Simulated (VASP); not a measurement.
MoSe2: single point with PBE+D3(BJ)

MoSe2, a slab with vacuum:

```xyz
3
Lattice="3.2880 0.0000 0.0000 -1.6440 2.8475 0.0000 0.0000 0.0000 32.0000" Properties=species:S:1:pos:R:3 pbc="T T T"
Mo    0.0000    0.0000   16.0000
Se    0.0000    1.8983   17.8490
Se    1.6440    0.9492   14.1510
```

* Program: VASP 6.6.1
* Task: single point
* Functional: PBE
* Dispersion: D3(BJ)
* Potentials or basis: VASP PAW PBE potentials, release 64 (Mo_sv, Se)
* Cutoff: 400 eV
* k mesh: 15 × 15 × 1
* Occupations: gaussian, width 0.1 eV
* Spin: no spin polarisation
* Dipole correction: yes
* Further INCAR settings: ALGO = Normal; EDIFF = 1e-06; NBANDS = 20; NELMDL = -8

| Item | Value |
| --- | --- |
| Largest force | 1.610 eV/Å |
| Band gap on the k mesh | zero (bands 13 and 14 overlap by 0.27 eV) |
| Dispersion energy per atom | -0.333 eV |

Forces in eV/Å, atoms in the order of the input:
```
Mo   0.000  0.000  0.000
Se   0.000  0.000 -1.610
Se   0.000  0.000  1.610
```

Levels at points of the mesh, in eV from the Fermi level:
```csv
k point,band 9,band 10,band 11,band 12,band 13,band 14,band 15,band 16,band 17,band 18
"(0.00, 0.00, 0.00)",-2.32,-2.32,-1.37,-0.41,-0.41,0.85,0.85,2.98,2.98,3.88
```

Wall time 3.4 min on 1 thread of Intel Xeon 8481C, on a shared host, peak memory 0.38 GiB.
